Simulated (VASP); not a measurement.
BiW (NiAs type): single point with PBE

Crystal: BiW (NiAs type).

```
W Bi
1.0
     4.24677    0.00000    0.00000
    -2.12339    3.67781    0.00000
     0.00000    0.00000    4.97394
W Bi
2 2
Direct
  0.00000 0.00000 0.00000
  0.00000 0.00000 0.50000
  0.33333 0.66667 0.25000
  0.66667 0.33333 0.75000
```

```json
{
 "Program": "VASP 6.6.1",
 "Task": "single point",
 "Functional": "PBE",
 "Potentials or basis": "VASP PAW PBE potentials, release 64 (W_sv, Bi_d)",
 "Cutoff": "520 eV",
 "k mesh": "9 × 9 × 5",
 "Occupations": "fermi-dirac, width 0.1 eV",
 "Spin": "no spin polarisation"
}
```

* Pressure: 38.4 GPa
* Band gap on the k mesh: zero (bands 29 and 30 overlap by 1.21 eV)

Stress tensor (GPa, compression positive):
```
38.21  0.00  0.00
 0.00 38.21  0.00
 0.00  0.00 38.75
```

Levels at points of the mesh, in eV from the Fermi level:
| k point | band 26 | band 27 | band 28 | band 29 | band 30 | band 31 | band 32 | band 33 |
| --- | --- | --- | --- | --- | --- | --- | --- | --- |
| (0.00, 0.00, 0.00) | -2.70 | 0.05 | 0.05 | 0.84 | 0.84 | 2.49 | 3.51 | 3.69 |

Run time: 72 s on 1 thread of Intel(R) Xeon(R) Platinum 8259CL CPU @ 2.50GHz (Skylake/Cascade Lake), with other jobs on the host, peak memory 0.24 GiB.

Caveat: the cell stands under pressure; spin-orbit coupling is left out, which moves the levels of the heavy elements.
